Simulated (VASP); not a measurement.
A run of VASP 6.6.1 is set up as follows.

File INCAR:

```
PREC = Accurate ; ENCUT = 600
EDIFF = 1E-6 ; ISMEAR = 0
SIGMA = 0.01 ; LREAL = False
LASPH = True ; NELM = 120
ALGO = Normal ; ISIF = 2
LWAVE = False ; LCHARG = False
GGA = PE ; NBANDS = 11
GGA_COMPAT = False
```

File KPOINTS:

```
regular mesh
0
Gamma
  4 4 4
```

Contents of POSCAR:

```
MgS
1.0
    0.0000000000      2.6015179370      2.6015179370
    2.6015179370      0.0000000000      2.6015179370
    2.6015179370      2.6015179370      0.0000000000
Mg S
1 1
Direct
    0.0000000000      0.0000000000      0.0000000000
    0.5000000000      0.5000000000      0.5000000000
```

Potentials or basis: VASP PAW PBE potentials, release 64 (Mg, S).

The run is started by

```bash
$ cat potpaw_PBE.64/Mg/POTCAR potpaw_PBE.64/S/POTCAR > POTCAR
$ mpirun -np 1 vasp_std > vasp.out
```

(1) What does it give for the band gap on the k mesh?

(2) Predict the pressure.

Results:

(1) 2.75 eV, indirect (least direct gap 3.70 eV).

(2) 1.3 GPa.

Caveat: the k points lie up to 0.52 Å⁻¹ apart.

The PBE single point behind this (2 atoms in its input) needed 12 s of wall time on one MPI rank of Intel Xeon 8259CL. The host was shared with other jobs.
